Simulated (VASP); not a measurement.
Write the native input for VASP 6.6.1 that does the following.

```
Task                   : single point
Functional             : r2SCAN
Potentials or basis    : VASP PAW PBE potentials, release 64 (Cs_sv, H)
Cutoff                 : 550 eV
k mesh                 : 6 × 6 × 6
Occupations            : gaussian, width 0.05 eV
Spin                   : no spin polarisation
Dipole correction      : no
Further INCAR settings : ALGO = Normal; EDIFF = 1e-06; NBANDS = 12
```

CsH:

```
Cs H
1.0
     0.00000    3.18800    3.18800
     3.18800    0.00000    3.18800
     3.18800    3.18800    0.00000
Cs H
1 1
Direct
  0.00000 0.00000 0.00000
  0.50000 0.31179 0.50000
```

This cell differs from its parent crystal: atom 2 (H) moved by (-0.600, -0.600) A along x and z.

One way to write it, as run:

POSCAR

```
CsH
1.0
    0.0000000000      3.1880000000      3.1880000000
    3.1880000000      0.0000000000      3.1880000000
    3.1880000000      3.1880000000      0.0000000000
Cs H
1 1
Direct
    0.0000000000      0.0000000000      0.0000000000
    0.5000000000      0.3117942284      0.5000000000
```

INCAR.step1

```
SYSTEM = CsH
PREC     = Accurate       ! precision mode
ENCUT    = 550            ! plane-wave cutoff, eV
ISMEAR   = 0              ! smearing method
SIGMA    = 0.05           ! smearing width, eV
LREAL    = .False.        ! projectors in reciprocal space
LASPH    = .True.         ! aspherical terms in the spheres
NELM     = 120            ! most SCF steps
NBANDS   = 12             ! bands
GGA      = PE             ! functional
ALGO     = Normal         ! electronic algorithm
EDIFF    = 1E-5           ! SCF threshold, eV
LWAVE    = .True.         ! write WAVECAR
LCHARG   = .False.        ! write CHGCAR
GGA_COMPAT= .False.
```

INCAR.step2

```
SYSTEM = CsH
PREC     = Accurate       ! precision mode
ENCUT    = 550            ! plane-wave cutoff, eV
EDIFF    = 1E-6           ! SCF threshold, eV
ISMEAR   = 0              ! smearing method
SIGMA    = 0.05           ! smearing width, eV
LREAL    = .False.        ! projectors in reciprocal space
LASPH    = .True.         ! aspherical terms in the spheres
NELM     = 120            ! most SCF steps
ALGO     = Normal         ! electronic algorithm
ISIF     = 2              ! what is computed and relaxed
LWAVE    = .False.        ! write WAVECAR
LCHARG   = .False.        ! write CHGCAR
METAGGA  = R2SCAN         ! meta-GGA
LMIXTAU  = .True.       
NBANDS   = 12             ! bands
ISTART   = 1            
GGA_COMPAT= .False.
```

KPOINTS

```
Automatic mesh
0
Gamma
  6 6 6
  0 0 0
```

Potentials or basis: VASP PAW PBE potentials, release 64 (Cs_sv, H).

Launch:

```console
$ cat potpaw_PBE.64/Cs_sv/POTCAR potpaw_PBE.64/H/POTCAR > POTCAR
$ cp INCAR.step1 INCAR
$ mpirun -np 1 vasp_std > vasp.out
$ cp INCAR.step2 INCAR
$ mpirun -np 1 vasp_std > vasp.out
```

It gave:

```
Pressure               : 1.6 GPa
Largest force          : 0.651 eV/Å
Band gap on the k mesh : 2.61 eV
```

Caveat: the cell differs from its parent crystal (atom 2 (H) moved by (-0.600, -0.600) A along x and z); the PAW data sets were made with another functional, which shifts forces and pressure a little; spin-orbit coupling is left out, which moves the levels of the heavy elements.

Run time: 4.5 min on 1 thread of Intel Xeon 8481C, with other jobs on the host, peak memory 0.23 GiB.
